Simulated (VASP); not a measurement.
# Mo2W (P4/mmm) in VASP: notebook

Runs on Mo2W. Level: PBE. Tasks: single point.

All numbers are computed with VASP 6.6.1; they aren't measurements. Logs are shortened: lines on timing, memory, paths and dates and some standing lists are left out, and cuts for length are marked.

### Step 1. The cell of the first run

It takes space group P4/mmm (No. 123, tetragonal). The conventional cell has a = 3.452 Å, b = 3.452 Å, c = 4.974 Å, α = 90.00°, β = 90.00°, γ = 90.00°. Mo (site symmetry 4/mmm) has 4 Mo at 2.44 Å and 2 W at 2.49 Å within 3.2 Å. Mo (site symmetry 4/mmm) has 4 Mo at 2.44 Å within 3.2 Å. W (site symmetry 4/mmm) has 2 Mo at 2.49 Å within 3.3 Å.

The cell was generated, and may not be a known phase.

### Step 2. Single point, PBE

File INCAR:

```
PREC = Accurate
ENCUT = 500
EDIFF = 1E-6
ISMEAR = 0
SIGMA = 0.2
LREAL = F
LASPH = T
NELM = 120
ALGO = Normal
ISIF = 2
LWAVE = F
LCHARG = T
GGA = PE
LELF = T
LVHAR = T
NBANDS = 28
GGA_COMPAT = F
```

File KPOINTS:

```
regular mesh
0
Gamma
  6 6 4
```

File POSCAR:

```
Mo2W
1.0
    3.4524179075      0.0000000000      0.0000000000
    0.0000000000      3.4524179075      0.0000000000
    0.0000000000      0.0000000000      4.9742699887
Mo W
2 1
Direct
    0.0000000000      0.0000000000      0.5000000000
    0.5000000000      0.5000000000      0.5000000000
    0.0000000000      0.0000000000      0.0000000000
```

Potentials or basis: VASP PAW PBE potentials, release 64 (Mo_sv, W_sv).

Command:

```console
> cat potpaw_PBE.64/Mo_sv/POTCAR potpaw_PBE.64/W_sv/POTCAR > POTCAR
> mpirun -np 1 vasp_std > vasp.out
```

OUTCAR:

```text
PREC = Accurate
   ENCUT = 500
   EDIFF = 1E-6
   ISMEAR = 0
   LREAL = F
   LASPH = T
   NELM = 120
   ISIF = 2
   GGA = PE

 ion  position               nearest neighbor table
   1  0.000  0.000  0.500-   2 2.44   2 2.44   2 2.44   2 2.44   3 2.49   3 2.49
   2  0.500  0.500  0.500-   1 2.44   1 2.44   1 2.44   1 2.44   3 3.49   3 3.49   3 3.49   3 3.49
                             3 3.49   3 3.49   3 3.49   3 3.49
   3  0.000  0.000  0.000-   1 2.49   1 2.49   2 3.49   2 3.49   2 3.49   2 3.49   2 3.49   2 3.49
                             2 3.49   2 3.49

  LATTYP: Found a simple tetragonal cell.
 ALAT       =     3.4524179075
 C/A-ratio  =     1.4408076085

  Lattice vectors:

 A1 = (   3.4524179075,   0.0000000000,   0.0000000000)
 A2 = (   0.0000000000,   3.4524179075,   0.0000000000)
 A3 = (   0.0000000000,   0.0000000000,   4.9742699887)

Analysis of symmetry for initial positions (statically):
=====================================================================
 Subroutine PRICEL returns:
 Original cell was already a primitive cell.

 Routine SETGRP: Setting up the symmetry group for a
 simple tetragonal supercell.

 Subroutine GETGRP returns: Found 16 space group operations
 (whereof 16 operations were pure point group operations)
 out of a pool of 16 trial point group operations.

The static configuration has the point symmetry D_4h.

Analysis of symmetry for dynamics (positions and initial velocities):
=====================================================================
 Subroutine PRICEL returns:
 Original cell was already a primitive cell.

 Routine SETGRP: Setting up the symmetry group for a
 simple tetragonal supercell.

 Subroutine GETGRP returns: Found 16 space group operations
 (whereof 16 operations were pure point group operations)
 out of a pool of 16 trial point group operations.

The dynamic configuration has the point symmetry D_4h.

 Subroutine INISYM returns: Found 16 space group operations
 (whereof 16 operations are pure point group operations),
 and found     1 'primitive' translations

----------------------------------------------------------------------------------------

                                     Primitive cell

  volume of cell :      59.2893

  direct lattice vectors                    reciprocal lattice vectors
     3.452417908  0.000000000  0.000000000     0.289652072  0.000000000  0.000000000
     0.000000000  3.452417908  0.000000000     0.000000000  0.289652072  0.000000000
[... 87 lines left out ...]
   EDIFF  = 0.1E-05   stopping-criterion for ELM
   LREAL  =      F    real-space projection
   EDIFFG = 0.1E-04   stopping-criterion for IOM
   NSW    =      0    number of steps for IOM
   IBRION =     -1    ionic relax: 0-MD 1-quasi-New 2-CG
   NFREE  =      0    steps in history (QN), initial steepest desc. (CG)
   ISIF   =      2    stress and relaxation
   ISYM   =      2    0-nonsym 1-usesym 2-fastsym
   POTIM  = 0.5000    time-step for ionic-motion
   TEBEG  =    0.0;   TEEND  =   0.0 temperature during run
   PSTRESS=    0.0 pullay stress
   NELECT =      42.0000    total number of electrons
   NUPDOWN=      -1.0000    fix difference up-down
   EMIN   =  10.00;   EMAX   =-10.00  energy-range for DOS
   EFERMI =   0.00;   METHOD = LEGACY
   ISMEAR =     0;   SIGMA  =   0.20  broadening in eV -4-tet -1-fermi 0-gaus
   EFERMI_NEDOS =   21; number of points for ismear=-14 and -15
   IALGO  =     38    algorithm
   IMIX   =      4    mixing-type and parameters
     AMIX     =   0.40;   BMIX     =  1.00
     AMIX_MAG =   1.60;   BMIX_MAG =  1.00
  volume/ion in A,a.u.               =      19.76       133.37
  Fermi-wavevector in a.u.,A,eV,Ry     =   1.459372  2.757813 28.977220  2.129766
  Thomas-Fermi vector in A             =   2.575947
   LORBIT       =      0    0 simple, 1 ext, 2 COOP (PROOUT), +10 PAW based schemes
   GGA     = PE    functional components
   LHFCALC =     F    Hartree Fock is set to
   AEXX    =    0.0000 exact exchange contribution
   IVDW    =     0    specifies the selected vdW correction
   LEPSILON=     F    determine dielectric tensor
   LRPA    =     F    only Hartree local field effects (RPA)
 non-spin polarized calculation
 Gauss-broadening in eV      SIGMA  =   0.20
  energy-cutoff  :      500.00
  volume of cell :       59.29
 maximum number of plane-waves:      1522
 NGX is ok and might be reduce to    28

 number of electron      41.9999999 magnetization

 Free energy of the ion-electron system (eV)
  ---------------------------------------------------
  ext. energy  EPLUGINS =         0.00000000
  ---------------------------------------------------
  free energy    TOTEN  =       -29.04907082 eV

  energy without entropy =      -28.98445398  energy(sigma->0) =      -29.01676240

 E-fermi :   8.7436     XC(G=0): -11.9593

 val. band max:        8.7309608816   @ k =   0.3333   0.1667   0.5000
 cond. band min:       8.7506719550   @ k =   0.3333   0.0000   0.2500
 fundamental gap:      0.0197110734
 Fermi energy:         8.7435599084

 k-point     1 :       0.0000    0.0000    0.0000
  band No.  band energies     occupation
      1     -65.6120      2.00000
      2     -52.3465      2.00000
      3     -51.5340      2.00000
      4     -30.0044      2.00000
      5     -29.7129      2.00000
      6     -29.7129      2.00000
[... 733 lines left out ...]
     27      10.2248      0.00000
     28      10.9853      0.00000

 [... further k-points ...]

------------------------ aborting loop because EDIFF is reached ----------------------------------------

  FORCE on cell =-STRESS in cart. coord.  units (eV):
  Direction    XX          YY          ZZ          XY          YZ          ZX
  --------------------------------------------------------------------------------------
  -------------------------------------------------------------------------------------
  Total        0.3222304      0.3222304      0.4506825      0.0000000     -0.0000000      0.0000000
  in kB        8.7076517      8.7076517     12.1788203      0.0000000     -0.0000000      0.0000000
  external PRESSURE =       9.8647079 kB  Pullay stress =       0.0000000 kB

 VOLUME and BASIS-vectors are now :
 -----------------------------------------------------------------------------
  energy-cutoff  :      500.00
  volume of cell :       59.29
      direct lattice vectors                 reciprocal lattice vectors
     3.452417908  0.000000000  0.000000000     0.289652072  0.000000000  0.000000000
     0.000000000  3.452417908  0.000000000     0.000000000  0.289652072  0.000000000
     0.000000000  0.000000000  4.974269989     0.000000000  0.000000000  0.201034524

 POSITION                                       TOTAL-FORCE (eV/Angst)
 -----------------------------------------------------------------------------------
      0.00000      0.00000      2.48713         0.000000      0.000000      0.000000
      1.72621      1.72621      2.48713         0.000000      0.000000      0.000000
      0.00000      0.00000      0.00000         0.000000      0.000000      0.000000
 -----------------------------------------------------------------------------------
    total drift:                               -0.000000      0.000000      0.000000

  FREE ENERGIE OF THE ION-ELECTRON SYSTEM (eV)
  ---------------------------------------------------
  free  energy   TOTEN  =       -29.0490708236 eV

  energy  without entropy=      -28.9844539814  energy(sigma->0) =      -29.01676240
```

Wall time 35 s (1 thread of Intel Xeon 8481C, shared host); peak memory 0.19 GiB.

Results:

| Item | Value |
| --- | --- |
| Free energy | -29.0491 eV |
| Pressure | 1.0 GPa |
| Band gap on the k mesh | zero (bands 21 and 22 overlap by 1.47 eV) |

Caveat: spin-orbit coupling is left out, which moves the levels of the heavy elements.

### Step 3. Single point, PBE

This run uses another cell than the first one, of 21.47 Å³/atom.

File INCAR:

```
SYSTEM = Mo2W
ALGO = Normal
EDIFF = 1E-6
ENCUT = 500
GGA = PE
GGA_COMPAT = .False.
ISIF = 2
ISMEAR = 0
LASPH = .True.
LCHARG = .False.
LREAL = .False.
LWAVE = .False.
NBANDS = 28
NELM = 120
PREC = Accurate
SIGMA = 0.2
```

File KPOINTS:

```
k-points
0
Gamma
  5 5 6
  0 0 0
```

File POSCAR:

```
Mo2W
1.0
    5.0512182954      0.0000000000      0.0000000000
    0.0000000000      5.0512182954      0.0000000000
    0.0000000000      0.0000000000      2.5245139514
Mo W
2 1
Direct
    0.0000000000      0.5000000000      0.0000000000
    0.5000000000      0.0000000000      0.0000000000
    0.0000000000      0.0000000000      0.0000000000
```

Potentials or basis: VASP PAW PBE potentials, release 64 (Mo_sv, W_sv).

Command:

```console
> cat potpaw_PBE.64/Mo_sv/POTCAR potpaw_PBE.64/W_sv/POTCAR > POTCAR
> mpirun -np 1 vasp_std > vasp.out
```

OUTCAR:

```text
SYSTEM = Mo2W
   EDIFF = 1E-6
   ENCUT = 500
   GGA = PE
   ISIF = 2
   ISMEAR = 0
   LASPH = .True.
   LREAL = .False.
   NELM = 120
   PREC = Accurate

 ion  position               nearest neighbor table
   1  0.000  0.500  0.000-   3 2.53   3 2.53
   2  0.500  0.000  0.000-   3 2.53   3 2.53
   3  0.000  0.000  0.000-   1 2.53   2 2.53   1 2.53   2 2.53

  LATTYP: Found a simple tetragonal cell.
 ALAT       =     5.0512182954
 C/A-ratio  =     0.4997831818

  Lattice vectors:

 A1 = (   5.0512182954,   0.0000000000,   0.0000000000)
 A2 = (   0.0000000000,   5.0512182954,   0.0000000000)
 A3 = (   0.0000000000,   0.0000000000,   2.5245139514)

Analysis of symmetry for initial positions (statically):
=====================================================================
 Subroutine PRICEL returns:
 Original cell was already a primitive cell.

 Routine SETGRP: Setting up the symmetry group for a
 simple tetragonal supercell.

 Subroutine GETGRP returns: Found 16 space group operations
 (whereof 16 operations were pure point group operations)
[... 162 lines left out ...]
  free energy    TOTEN  =       -29.58189202 eV

  energy without entropy =      -29.50902021  energy(sigma->0) =      -29.54545611

 E-fermi :   7.6338     XC(G=0): -11.3353

 val. band max:        7.5732790554   @ k =   0.4000   0.4000   0.5000
 cond. band min:       7.6630149488   @ k =   0.4000   0.4000   0.1667
 fundamental gap:      0.0897358934
 Fermi energy:         7.6338218609

 k-point     1 :       0.0000    0.0000    0.0000
  band No.  band energies     occupation
      1     -65.8515      2.00000
      2     -53.2488      2.00000
      3     -53.2441      2.00000
      4     -30.4879      2.00000
      5     -30.4879      2.00000
      6     -29.1628      2.00000
[... 733 lines left out ...]
     27      10.9041      0.00000
     28      13.7415      0.00000

------------------------ aborting loop because EDIFF is reached ----------------------------------------

  FORCE on cell =-STRESS in cart. coord.  units (eV):
  Direction    XX          YY          ZZ          XY          YZ          ZX
  --------------------------------------------------------------------------------------
  -------------------------------------------------------------------------------------
  Total        0.3241801      0.3241801      0.2348319      0.0000000      0.0000000      0.0000000
  in kB        8.0635612      8.0635612      5.8411409      0.0000000      0.0000000      0.0000000
  external PRESSURE =       7.3227545 kB  Pullay stress =       0.0000000 kB

 VOLUME and BASIS-vectors are now :
 -----------------------------------------------------------------------------
  energy-cutoff  :      500.00
  volume of cell :       64.41
      direct lattice vectors                 reciprocal lattice vectors
     5.051218295  0.000000000  0.000000000     0.197972042  0.000000000  0.000000000
     0.000000000  5.051218295  0.000000000     0.000000000  0.197972042  0.000000000
     0.000000000  0.000000000  2.524513951     0.000000000  0.000000000  0.396115854

 POSITION                                       TOTAL-FORCE (eV/Angst)
 -----------------------------------------------------------------------------------
      0.00000      2.52561      0.00000         0.000000      0.000000      0.000000
      2.52561      0.00000      0.00000         0.000000      0.000000      0.000000
      0.00000      0.00000      0.00000         0.000000      0.000000      0.000000
 -----------------------------------------------------------------------------------
    total drift:                                0.000000      0.000000     -0.000000

  FREE ENERGIE OF THE ION-ELECTRON SYSTEM (eV)
  ---------------------------------------------------
  free  energy   TOTEN  =       -29.5818920173 eV

  energy  without entropy=      -29.5090202079  energy(sigma->0) =      -29.54545611
```

stdout:

```text
POSCAR found type information on POSCAR MoW
 POSCAR found :  2 types and       3 ions
 scaLAPACK will be used
 LDA part: xc-table for (Slater+PW92), standard interpolation
 POSCAR, INCAR and KPOINTS ok, starting setup
 FFT: planning ... GRIDC
 FFT: planning ... GRID_SOFT
 FFT: planning ... GRID
 WAVECAR not read
 entering main loop
```

It took 61 s on 1 thread of Intel Xeon 8481C, shared host; peak memory 0.19 GiB.

Results:

| Quantity | Value |
| --- | --- |
| Free energy | -29.5819 eV |
| Pressure | 0.7 GPa |
| Band gap on the k mesh | zero (bands 21 and 22 overlap by 1.17 eV) |

Caveat: the k points lie up to 0.41 Å⁻¹ apart, too coarse for converged energies and pressures of a metal; spin-orbit coupling is left out, which moves the levels of the heavy elements.

The gap in the log of VASP goes by the Fermi energy; the results here count the filled bands.